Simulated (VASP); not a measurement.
A run of VASP 6.6.1 is set up as follows.

File POSCAR:

```
GaAs
1.0
    6.6573374308      0.0000000000      0.0000000000
    0.0000000000      6.6573374308      0.0000000000
    0.0000000000      0.0000000000      6.6573374308
Ga As
8 8
Direct
   -0.0285243165     -0.0112830393      0.0099162767
    0.0042562061     -0.0223922854      0.4813278632
    0.0260176087      0.5086589098     -0.0045782567
    0.0088897402      0.5075036432      0.4743905552
    0.4833719236     -0.0274304858      0.0149175254
    0.4906763453      0.0068398215      0.5048835266
    0.4933098306      0.4988226952     -0.0042769351
    0.5032762775      0.5069800104      0.5180096451
    0.2467146989      0.2669304386      0.2526472509
    0.2276147207      0.2426802031      0.7354268956
    0.2649311408      0.7593825689      0.2489819717
    0.2552015754      0.7217938177      0.7610731847
    0.7274920417      0.2618875817      0.2463336157
    0.7733414527      0.2703753593      0.7639929706
    0.7532817815      0.7442529467      0.2422804938
    0.7688497171      0.7627565904      0.7542978033
```

The input INCAR.step1:

```
PREC     = Accurate       # precision mode
ENCUT    = 520            # plane-wave cutoff, eV
ISMEAR   = -1             # smearing method
SIGMA    = 0.086          # smearing width, eV
LREAL    = Auto         
LASPH    = True           # aspherical terms in the spheres
NELM     = 80             # most SCF steps
NBANDS   = 86             # bands
GGA      = PE             # functional
ALGO     = Normal         # electronic algorithm
EDIFF    = 1E-4           # SCF threshold, eV
LWAVE    = True           # write WAVECAR
LCHARG   = False          # write CHGCAR
```

File INCAR.step2:

```
PREC     = Accurate       # precision mode
ENCUT    = 520            # plane-wave cutoff, eV
EDIFF    = 1E-6           # SCF threshold, eV
ISMEAR   = -1             # smearing method
SIGMA    = 0.086          # smearing width, eV
LREAL    = Auto         
LASPH    = True           # aspherical terms in the spheres
NELM     = 80             # most SCF steps
ALGO     = Normal         # electronic algorithm
ISIF     = 2              # what is computed and relaxed
LWAVE    = False          # write WAVECAR
LCHARG   = False          # write CHGCAR
METAGGA  = R2SCAN         # meta-GGA
LMIXTAU  = True         
NBANDS   = 86             # bands
ISTART   = 1
```

File KPOINTS:

```
regular mesh
0
Gamma
  2 2 2
```

Potentials or basis: VASP PAW PBE potentials, release 64 (Ga_d, As).

Command:

```bash
$ cat potpaw_PBE.64/Ga_d/POTCAR potpaw_PBE.64/As/POTCAR > POTCAR
$ cp INCAR.step1 INCAR
$ mpirun -np 1 vasp_std > vasp.out
$ cp INCAR.step2 INCAR
$ mpirun -np 1 vasp_std > vasp.out
```

Task: What does it give for the largest force?

Result: 0.721 eV/Å.

Task: Predict the pressure.

Result: 1.3 GPa.

Stress tensor (GPa, compression positive):
```
 1.31  0.12 -0.27
 0.12  0.99 -0.42
-0.27 -0.42  1.60
```

Caveat: the k points lie up to 0.47 Å⁻¹ apart; the PAW data sets were made with another functional, which shifts forces and pressure a little.

The r2SCAN single point behind this (16 atoms in its input) took 11 min of wall time on one MPI rank of Intel Xeon Platinum 8488C (Sapphire Rapids). The host was shared, so the time is rough.
